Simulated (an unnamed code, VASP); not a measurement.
PbSeS in VASP and in the unnamed code

```
Pb S Se
1.0
     3.88003    0.00000    0.00000
    -1.94001    3.36020    0.00000
     0.00000    0.00000   23.23175
Pb S Se
1 1 1
Direct
  0.00000 0.00000 0.50346
  0.33333 0.66667 0.56955
  0.66667 0.33333 0.43045
```

Alike in both runs: functional PBE; dispersion D3(BJ); k mesh 9 × 9 × 1; occupations gaussian, width 0.05 eV; no spin polarisation.

The unnamed code relaxed the structure, and its values are those at the end. VASP's run is a single point on that final structure, the one shown.

|  | VASP | unnamed code |
| --- | --- | --- |
| version | VASP 6.6.1 | unnamed code |
| potentials or method | VASP PAW PBE potentials, release 64 (Pb_d, S, Se) | scalar-relativistic, plane waves, PAW |
| plane-wave cutoff (eV) | 400 | 420 |
| valence electrons in the cell | 26 | 36 |

```tsv
	VASP	unnamed code	unnamed code less VASP
gap on the k mesh at the Fermi level (eV)	0.24	0.25	+0.007
rms of the force components (eV/Å)	0.009	0.005	-0.0043
```

VASP's potentials hold 26 valence electrons a cell and the unnamed code's 36, so a difference there can come from the potentials and not from the codes.

Neither program's run includes spin-orbit coupling.

Time and hardware:

- unnamed code: 14 s of wall time on 1 thread of an Arm Neoverse V2, started by `dft run input.yaml --threads 1 --pin off --max-ram 2211MiB --backend cpu --events-out ev --progress --plain --runs-dir out`.

Each time is that of a single run on a shared host, so it is rough. The unnamed code's time covers its whole relaxation, of 2 steps. The unnamed code was a development build.
